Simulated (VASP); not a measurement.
# F (Cmce) in VASP: a series of runs, part 2 of 2

VASP 6.6.1.

## 4. Relaxation of cell and atoms, PBEsol

This run uses another cell than the first one, of 20.33 Å³/atom.

Input file INCAR:

```
ALGO = Normal ; EDIFF = 1E-6
EDIFFG = -0.005 ; ENCUT = 600
GGA = PS ; IBRION = 2
ISIF = 3 ; ISMEAR = 0
LASPH = T ; LCHARG = F
LREAL = F ; LWAVE = F
NELM = 80 ; NSW = 100
PREC = Accurate ; SIGMA = 0.02
```

Input file KPOINTS:

```
k-points
0
Gamma
  8 8 4
```

Input file POSCAR:

```
F
1.0
    3.3275219471     -1.8465698535      0.0000000000
    3.3275219471      1.8465698535      0.0000000000
    0.0000000000      0.0000000000      6.6182859128
F
4
Direct
    0.9120695330      0.0879304670      0.0938635812
    0.5879304670      0.4120695330      0.5938635812
    0.4120695330      0.5879304670      0.4061364188
    0.0879304670      0.9120695330      0.9061364188
```

Command:

```bash
$ cat potpaw_PBE.64/F/POTCAR > POTCAR
$ mpirun -np 1 vasp_std > vasp.out
```

Wall time 56 min (1 thread of Oxide Virtual Turin-like, shared host); peak memory 0.22 GiB.

Results (log left out):

```yaml
Free_energy: -7.8592 eV
Relaxed_volume: 15.30 Å³/atom
Relaxed_cell: a = 3.292 Å, b = 3.292 Å, c = 6.413 Å, α = 90.00°, β = 90.00°, γ = 61.67°
Space_group_after_relaxing_to_0.1_Å: Cmce (No. 64)
Energy_gained_by_relaxing: 12.4 meV/atom
Ionic_steps: 83
Pressure_after_relaxing: 0.0 GPa
Band_gap_on_the_k_mesh: 2.83 eV
```

Forces in eV/Å, atoms in the order of the input:
```
F    0.000 -0.002 -0.001
F    0.000  0.002 -0.001
F    0.000 -0.002  0.001
F    0.000  0.002  0.001
```

The path:
| step | energy change (eV) | largest force (eV/Å) | pressure (GPa) | volume (Å³) |
| --- | --- | --- | --- | --- |
| 1 | 0.0000 | 0.4140 | 0.35 | 81.33 |
| 4 | -0.0043 | 0.0170 | -0.41 | 81.44 |
| 7 | -0.0177 | 0.0323 | -0.37 | 76.56 |
| 10 | -0.0347 | 0.2221 | 0.42 | 67.25 |
| 13 | -0.0366 | 0.0958 | 0.32 | 64.94 |
| 16 | -0.0369 | 0.0350 | 0.15 | 64.59 |
| 19 | -0.0385 | 0.0709 | -0.19 | 65.78 |
| 22 | -0.0390 | 0.0411 | -0.18 | 66.44 |
| 25 | -0.0399 | 0.0131 | -0.18 | 66.98 |
| 28 | -0.0407 | 0.0607 | -0.14 | 67.52 |
| 31 | -0.0423 | 0.0353 | -0.26 | 67.30 |
| 34 | -0.0434 | 0.1300 | -0.62 | 66.57 |
| 37 | -0.0450 | 0.1014 | -0.49 | 65.79 |
| 40 | -0.0480 | 0.0273 | 0.06 | 62.69 |
| 43 | -0.0481 | 0.0229 | -0.05 | 62.51 |
| 46 | -0.0482 | 0.0097 | 0.04 | 61.90 |
| 49 | -0.0483 | 0.0224 | 0.03 | 61.71 |
| 52 | -0.0485 | 0.0673 | -0.10 | 61.51 |
| 55 | -0.0491 | 0.0162 | 0.03 | 61.03 |
| 58 | -0.0492 | 0.0015 | 0.12 | 60.55 |
| 61 | -0.0492 | 0.0023 | 0.10 | 60.56 |
| 64 | -0.0493 | 0.0193 | 0.03 | 60.69 |
| 67 | -0.0493 | 0.0302 | 0.00 | 60.76 |
| 70 | -0.0493 | 0.0222 | 0.01 | 60.91 |
| 73 | -0.0493 | 0.0052 | 0.08 | 61.04 |
| 76 | -0.0494 | 0.0021 | 0.08 | 60.97 |
| 79 | -0.0494 | 0.0247 | -0.01 | 61.01 |
| 82 | -0.0495 | 0.0145 | 0.01 | 61.09 |
| 83 | -0.0495 | 0.0026 | 0.03 | 61.18 |

Final structure:
```
CELL_PARAMETERS angstrom
2.82670 -1.68755 0.00000
2.82670 1.68755 0.00000
0.00000 0.00000 6.41318
ATOMIC_POSITIONS crystal
F 0.90416 0.09584 0.09817
F 0.59584 0.40416 0.59817
F 0.40416 0.59584 0.40183
F 0.09584 0.90416 0.90183
```

Levels at points of the mesh, in eV from the valence-band top:
```
           k point  band 11  band 12  band 13  band 14  band 15  band 16  band 17  band 18
(0.00, 0.00, 0.00)    -0.51    -0.14    -0.11     0.00     2.83     3.68     9.32    12.08
(0.50, 0.00, 0.00)    -0.36    -0.36    -0.15    -0.15     3.36     3.36    13.65    13.65
(0.50, 0.50, 0.00)    -0.69    -0.58    -0.12    -0.05     3.01     3.63    13.35    14.89
(0.00, 0.00, 0.50)    -0.35    -0.35    -0.07    -0.07     3.22     3.22    10.29    10.29
(0.50, 0.00, 0.50)    -0.30    -0.30    -0.08    -0.08     3.31     3.31    14.09    14.09
(0.50, 0.50, 0.50)    -0.38    -0.38    -0.35    -0.35     3.31     3.31    13.92    13.92
```

Caveat: the volume moved by over 15 % at a fixed basis, so the end points are rough; this functional lacks dispersion, which holds the molecules together, so the pressure and a relaxed volume are unreliable; the PAW data sets were made with another functional, which shifts forces and pressure a little.

## 5. Relaxation of cell and atoms, PBEsol

This run uses another cell than the first one, of 20.33 Å³/atom.

Input file INCAR:

```
PREC = Accurate
ENCUT = 600
EDIFF = 1E-6
ISMEAR = 1
SIGMA = 0.02
LREAL = F
LASPH = T
NELM = 100
ALGO = Normal
ISIF = 3
LWAVE = F
LCHARG = F
GGA = PS
IBRION = 2
NSW = 100
EDIFFG = -0.005
```

Input file KPOINTS:

```
Automatic mesh
0
Gamma
  8 8 4
```

POSCAR is that of step 4.

Command:

```bash
$ cat potpaw_PBE.64/F/POTCAR > POTCAR
$ mpirun -np 1 vasp_std > vasp.out
```

It took 57 min on 1 thread of Oxide Virtual Turin-like, shared host; peak memory 0.22 GiB.

It converged, with:

| Item | Value |
| --- | --- |
| Free energy | -7.8592 eV |
| Relaxed volume | 15.32 Å³/atom |
| Relaxed cell | a = 3.292 Å, b = 3.292 Å, c = 6.428 Å, α = 90.00°, β = 90.00°, γ = 61.63° |
| Space group after relaxing (to 0.1 Å) | Cmce (No. 64) |
| Energy gained by relaxing | 12.4 meV/atom |
| Ionic steps | 81 |
| Pressure after relaxing | 0.0 GPa |
| Largest force after relaxing | 0.005 eV/Å |
| Band gap on the k mesh | 2.83 eV |

Forces on the atoms (eV/Å):
```
F    0.000 -0.003  0.004
F    0.000  0.003  0.004
F    0.000 -0.003 -0.004
F    0.000  0.003 -0.004
```

Step by step:
| step | energy change (eV) | largest force (eV/Å) | pressure (GPa) | volume (Å³) |
| --- | --- | --- | --- | --- |
| 1 | 0.0000 | 0.4142 | 0.34 | 81.33 |
| 4 | -0.0043 | 0.0168 | -0.41 | 81.44 |
| 7 | -0.0177 | 0.0432 | -0.34 | 76.55 |
| 10 | -0.0342 | 0.2538 | 0.49 | 67.34 |
| 13 | -0.0360 | 0.1698 | 0.48 | 65.21 |
| 16 | -0.0368 | 0.0414 | 0.20 | 64.50 |
| 19 | -0.0383 | 0.0795 | -0.22 | 65.97 |
| 22 | -0.0392 | 0.0408 | -0.03 | 66.59 |
| 25 | -0.0399 | 0.0160 | -0.24 | 67.46 |
| 28 | -0.0402 | 0.2747 | 0.39 | 66.94 |
| 31 | -0.0409 | 0.1412 | 0.09 | 67.14 |
| 34 | -0.0427 | 0.1137 | 0.00 | 66.78 |
| 37 | -0.0447 | 0.0582 | -0.15 | 65.80 |
| 40 | -0.0451 | 0.0370 | -0.37 | 65.74 |
| 43 | -0.0465 | 0.0092 | -0.12 | 64.66 |
| 46 | -0.0470 | 0.0443 | -0.03 | 64.51 |
| 49 | -0.0474 | 0.1458 | 0.24 | 63.73 |
| 52 | -0.0476 | 0.1386 | 0.23 | 63.62 |
| 55 | -0.0488 | 0.0765 | 0.12 | 62.70 |
| 58 | -0.0493 | 0.0094 | -0.01 | 61.57 |
| 61 | -0.0493 | 0.0098 | 0.00 | 61.52 |
| 64 | -0.0495 | 0.0355 | 0.13 | 61.08 |
| 67 | -0.0495 | 0.0150 | 0.07 | 61.03 |
| 70 | -0.0495 | 0.0037 | 0.05 | 60.99 |
| 73 | -0.0495 | 0.0034 | 0.05 | 61.04 |
| 76 | -0.0495 | 0.0116 | 0.01 | 61.20 |
| 79 | -0.0495 | 0.0076 | 0.03 | 61.31 |
| 81 | -0.0495 | 0.0047 | 0.01 | 61.28 |

Final structure:
```
F
1.0
     2.82692   -1.68620    0.00000
     2.82692    1.68620    0.00000
     0.00000    0.00000    6.42756
F
4
Cartesian
  2.8269 -1.3619 0.6291
  2.8269 -0.3243 3.8429
  2.8269 0.3243 2.5847
  2.8269 1.3619 5.7985
```

Levels at points of the mesh, in eV from the valence-band top:
```tsv
k point	band 12	band 13	band 14	band 15	band 16	band 17
(0.00, 0.00, 0.00)	-0.14	-0.12	0.00	2.83	3.68	9.31
(0.50, 0.00, 0.00)	-0.36	-0.15	-0.15	3.36	3.36	13.65
(0.50, 0.50, 0.00)	-0.58	-0.12	-0.05	3.01	3.63	13.34
(0.00, 0.00, 0.50)	-0.35	-0.07	-0.07	3.23	3.23	10.28
(0.50, 0.00, 0.50)	-0.30	-0.08	-0.08	3.32	3.32	14.08
(0.50, 0.50, 0.50)	-0.38	-0.35	-0.35	3.31	3.31	13.91
```

Caveat: the volume moved by over 15 % at a fixed basis, so the end points are rough; this functional lacks dispersion, which holds the molecules together, so the pressure and a relaxed volume are unreliable; the PAW data sets were made with another functional, which shifts forces and pressure a little. A k mesh can miss the band edges.

## 6. The runs side by side

| task | cell | cutoff (eV) | smearing | gap on the mesh (eV) | pressure (GPa) | relaxed volume (Å³/atom) | largest force (eV/Å) |
| --- | --- | --- | --- | --- | --- | --- | --- |
| single point | a = 3.788, b = 3.788, c = 6.632 Å, angles 90.0, 90.0, 58.1°, 4 atoms, atomic positions A | 520 | gaussian 0.02 eV | 3.18 | 0.3 | - | 0.43 |
| single point | a = 3.788, b = 3.788, c = 6.632 Å, angles 90.0, 90.0, 58.1°, 4 atoms, atomic positions A | 520 | methfessel-paxton 0.02 eV | 3.18 | 0.3 | - | 0.43 |
| relaxation of cell and atoms | relaxed from a = 3.806, b = 3.806, c = 6.618 Å, angles 90.0, 90.0, 58.1°, 4 atoms, atomic positions B | 600 | gaussian 0.02 eV | 2.83 | 0.0 | 15.30 | - |
| relaxation of cell and atoms | relaxed from a = 3.806, b = 3.806, c = 6.618 Å, angles 90.0, 90.0, 58.1°, 4 atoms, atomic positions B | 600 | methfessel-paxton 0.02 eV | 2.83 | 0.0 | 15.32 | - |

Alike in all rows: level PBEsol; potentials or basis VASP PAW PBE potentials, release 64 (F); no spin polarisation; k mesh 8 × 8 × 4.

Caveats: this functional lacks dispersion, which holds the molecules together, so the pressure and a relaxed volume are unreliable; the PAW data sets were made with another functional, which shifts forces and pressure a little; the volume moved by over 15 % at a fixed basis, so the end points are rough (at least some runs).

Total energies depend on the potentials used, so only differences within one code and one set of settings carry meaning.
